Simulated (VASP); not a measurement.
# Rb2H3 (P6/mmm) in VASP: notebook, part 2 of 2

VASP 6.6.1. Earlier steps stand in the parts before.

## (3) Single point, PBE

This run uses another cell than the first one, of 35.66 Å³/atom.

INCAR reads:

```
PREC = Accurate
ENCUT = 500
EDIFF = 1E-6
ISMEAR = 0
SIGMA = 0.1
LREAL = False
LASPH = True
NELM = 120
ALGO = Normal
ISIF = 2
LWAVE = False
LCHARG = False
GGA = PE
NBANDS = 18
GGA_COMPAT = False
```

KPOINTS reads:

```
regular mesh
0
Gamma
  3 3 4
```

POSCAR reads:

```
Rb2H3
1.0
    7.1596633132      0.0000000000      0.0000000000
   -3.5798316566      6.2004503117      0.0000000000
    0.0000000000      0.0000000000      4.0159915479
Rb H
2 3
Direct
    0.3333333333      0.6666666667      0.5000000000
    0.6666666667      0.3333333333      0.5000000000
    0.5000000000      0.0000000000      0.0000000000
    0.0000000000      0.5000000000      0.0000000000
    0.5000000000      0.5000000000      0.0000000000
```

Potentials or basis: VASP PAW PBE potentials, release 64 (Rb_sv, H).

On the command line:

```bash
cat potpaw_PBE.64/Rb_sv/POTCAR potpaw_PBE.64/H/POTCAR > POTCAR
mpirun -np 1 vasp_std > vasp.out
```

OUTCAR:

```text
PREC = Accurate
   ENCUT = 500
   EDIFF = 1E-6
   ISMEAR = 0
   LREAL = False
   LASPH = True
   NELM = 120
   ISIF = 2
   GGA = PE

 ion  position               nearest neighbor table
   1  0.333  0.667  0.500-   3 2.88   3 2.88   4 2.88   4 2.88   5 2.88   5 2.88   2 4.13   2 4.13
                             2 4.13   2 5.76   2 5.76   2 5.76   2 5.76   2 5.76   2 5.76
   2  0.667  0.333  0.500-   3 2.88   3 2.88   4 2.88   4 2.88   5 2.88   5 2.88   1 4.13   1 4.13
                             1 4.13   1 5.76   1 5.76   1 5.76   1 5.76   1 5.76   1 5.76
   3  0.500  0.000  0.000-   1 2.88   2 2.88   1 2.88   2 2.88
[... 379 lines left out ...]
  -------------------------------------------------------------------------------------
  Total        0.0255400      0.0255400     -0.0729469      0.0000000      0.0000000      0.0000000
  in kB        0.2295214      0.2295214     -0.6555544      0.0000000      0.0000000      0.0000000
  external PRESSURE =      -0.0655039 kB  Pullay stress =       0.0000000 kB

 VOLUME and BASIS-vectors are now :
 -----------------------------------------------------------------------------
  energy-cutoff  :      500.00
  volume of cell :      178.28
      direct lattice vectors                 reciprocal lattice vectors
     7.159663313  0.000000000  0.000000000     0.139671372  0.080639304  0.000000000
    -3.579831657  6.200450312  0.000000000     0.000000000  0.161278609  0.000000000
     0.000000000  0.000000000  4.015991548     0.000000000  0.000000000  0.249004508

 POSITION                                       TOTAL-FORCE (eV/Angst)
 -----------------------------------------------------------------------------------
     -0.00000      4.13363      2.00800         0.000000     -0.000000     -0.000000
      3.57983      2.06682      2.00800        -0.000000      0.000000      0.000000
      3.57983      0.00000      0.00000        -0.000000      0.000000      0.000000
     -1.78992      3.10023      0.00000        -0.000000      0.000000      0.000000
      1.78992      3.10023      0.00000        -0.000000      0.000000      0.000000
 -----------------------------------------------------------------------------------
    total drift:                                0.000000      0.000000      0.000000

  FREE ENERGIE OF THE ION-ELECTRON SYSTEM (eV)
  ---------------------------------------------------
  free  energy   TOTEN  =       -10.0254349008 eV

  energy  without entropy=       -9.9890032904  energy(sigma->0) =      -10.00721910
```

stdout:

```text
POSCAR found type information on POSCAR RbH
 POSCAR found :  2 types and       5 ions
 scaLAPACK will be used
 LDA part: xc-table for (Slater+PW92), standard interpolation
 POSCAR, INCAR and KPOINTS ok, starting setup
 FFT: planning ... GRIDC
 FFT: planning ... GRID_SOFT
 FFT: planning ... GRID
 WAVECAR not read
 entering main loop
```

Wall time 38 s (1 thread of Intel Xeon 8481C, shared host); peak memory 0.28 GiB.

Results:

- Free energy: -10.0254 eV
- Pressure: 0.0 GPa
- Band gap on the k mesh: zero (an odd number of electrons rules out a gap without spin polarisation)

Stress tensor (GPa, compression positive):
```
 0.02  0.00  0.00
 0.00  0.02  0.00
 0.00  0.00 -0.07
```

Caveat: the k points lie up to 0.39 Å⁻¹ apart, too coarse for converged energies and pressures of a metal; an odd number of electrons without spin polarisation forces a metal; a magnetic or distorted state may lie lower.

## (4) Single point, PBE

This run uses another cell than the first one, of 33.64 Å³/atom.

INCAR: that of step 3 with these lines changed.

```diff
@@ -11,4 +11,6 @@
 LWAVE = False
-LCHARG = False
+LCHARG = True
 GGA = PE
+LELF = True
+LVHAR = True
 NBANDS = 18
```

KPOINTS reads:

```
regular mesh
0
Gamma
  6 6 2
```

POSCAR: that of step 3 with these lines changed.

```diff
@@ -2,5 +2,5 @@
 1.0
-    7.1596633132      0.0000000000      0.0000000000
-   -3.5798316566      6.2004503117      0.0000000000
-    0.0000000000      0.0000000000      4.0159915479
+    6.9787019604      0.0000000042      0.0000000000
+   -3.4893509838      6.0437331810      0.0000000000
+    0.0000000000      0.0000000000      3.9881731976
 Rb H
```

On the command line:

```bash
cat potpaw_PBE.64/Rb_sv/POTCAR potpaw_PBE.64/H/POTCAR > POTCAR
mpirun -np 1 vasp_std > vasp.out
```

Run time: 38 s. Hardware: 1 thread of Intel Xeon 8481C, shared host; peak memory 0.28 GiB.

Results (log left out):

```yaml
Free_energy: -10.0586 eV
Pressure: 0.0 GPa
Band_gap_on_the_k_mesh: zero (an odd number of electrons rules out a gap without spin polarisation)
```

Levels at points of the mesh, in eV from the Fermi level:
```csv
k point,band 7,band 8,band 9,band 10,band 11,band 12,band 13,band 14
"(0.00, 0.00, 0.00)",-9.48,-9.42,-1.63,0.11,0.11,4.62,4.88,4.88
"(0.50, 0.00, 0.00)",-9.46,-9.44,-1.13,-0.60,0.10,3.78,5.41,5.96
"(0.00, 0.00, 0.50)",-9.65,-9.65,-0.29,-0.29,-0.22,3.74,5.94,5.94
"(0.50, 0.00, 0.50)",-9.72,-9.63,-0.32,-0.29,-0.22,4.76,5.53,5.89
```

Caveat: the k points lie up to 0.79 Å⁻¹ apart, too coarse for converged energies and pressures of a metal; an odd number of electrons without spin polarisation forces a metal; a magnetic or distorted state may lie lower.

## (5) Overview

| cell | k mesh | gap on the mesh (eV) | pressure (GPa) |
| --- | --- | --- | --- |
| a = 4.824, b = 4.824, c = 11.183 Å, angles 90.0, 90.0, 120.0°, 5 atoms | 6 × 6 × 2 | none | 2.2 |
| a = 7.160, b = 7.160, c = 4.016 Å, angles 90.0, 90.0, 120.0°, 5 atoms | 3 × 3 × 4 | none | 0.0 |
| a = 6.979, b = 6.979, c = 3.988 Å, angles 90.0, 90.0, 120.0°, 5 atoms | 6 × 6 × 2 | none | 0.0 |

Alike in all rows: task single point; level PBE; potentials or basis VASP PAW PBE potentials, release 64 (Rb_sv, H); no spin polarisation; cutoff (eV) 500; smearing gaussian 0.1 eV.

Caveats: some runs use coarse meshes; an odd number of electrons without spin polarisation forces a metal; a magnetic or distorted state may lie lower.

Total energies depend on the potentials used, so only differences within one code and one set of settings carry meaning.
